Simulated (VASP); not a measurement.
Write the native input for VASP 6.6.1 that does the following.

```yaml
Task: single point
Functional: PBE
Potentials_or_basis: VASP PAW PBE potentials, release 64 (Te, Mo_sv)
Cutoff: 520 eV
k_mesh: 11 × 11 × 3
Occupations: fermi-dirac, width 0.05 eV
Spin: no spin polarisation
Dipole_correction: no
k_mesh_for_the_DOS: 17 × 17 × 5
Occupations_for_the_DOS: tetrahedron
Further_INCAR_settings: ALGO = Normal; EDIFF = 1e-07
```

The system is Te2Mo.

```
Te Mo
1.0
     3.51820    0.00000    0.00000
    -1.75910    3.04685    0.00000
     0.00000    0.00000   13.97360
Te Mo
4 2
Direct
  0.33333 0.66667 0.62100
  0.66667 0.33333 0.12100
  0.33333 0.66667 0.87900
  0.66667 0.33333 0.37900
  0.33333 0.66667 0.25000
  0.66667 0.33333 0.75000
```

The input as run:

POSCAR

```
Te2Mo
1.0
    3.5181997508      0.0000000000      0.0000000000
   -1.7590998754      3.0468503597      0.0000000000
    0.0000000000      0.0000000000     13.9736000000
Te Mo
4 2
Direct
    0.3333333333      0.6666666667      0.6210000000
    0.6666666667      0.3333333333      0.1210000000
    0.3333333333      0.6666666667      0.8790000000
    0.6666666667      0.3333333333      0.3790000000
    0.3333333333      0.6666666667      0.2500000000
    0.6666666667      0.3333333333      0.7500000000
```

INCAR.step1

```
PREC = Accurate
ENCUT = 520
EDIFF = 1E-7
ISMEAR = -1
SIGMA = 0.05
LREAL = F
LASPH = T
NELM = 100
ALGO = Normal
ISIF = 2
LWAVE = F
LCHARG = T
LMAXMIX = 4
GGA = PE
NBANDS = 35
```

KPOINTS.step1

```
regular mesh
0
Gamma
  11 11 3
```

INCAR.step2

```
PREC = Accurate
ENCUT = 520
EDIFF = 1E-7
ISMEAR = -5
SIGMA = 0.05
LREAL = F
LASPH = T
NELM = 100
ALGO = Normal
ISIF = 2
LWAVE = F
LCHARG = F
LMAXMIX = 4
GGA = PE
LORBIT = 10
NEDOS = 2001
ICHARG = 11
```

KPOINTS.step2

```
regular mesh
0
Gamma
  17 17 5
```

Potentials or basis: VASP PAW PBE potentials, release 64 (Te, Mo_sv).

The run is started by

```console
$ cat potpaw_PBE.64/Te/POTCAR potpaw_PBE.64/Mo_sv/POTCAR > POTCAR
$ cp INCAR.step1 INCAR
$ cp KPOINTS.step1 KPOINTS
$ mpirun -np 1 vasp_std > vasp.out
$ cp INCAR.step2 INCAR
$ cp KPOINTS.step2 KPOINTS
$ mpirun -np 1 vasp_std > vasp.out
```

It gave:

```yaml
Valence_electrons_inside_the_program's_atomic_spheres: Te 3.43; Mo 12.39
```

Wall time 12 min on 1 thread of Intel(R) Xeon(R) Platinum 8259CL CPU @ 2.50GHz (Skylake/Cascade Lake), with other jobs on the host, peak memory 0.54 GiB.
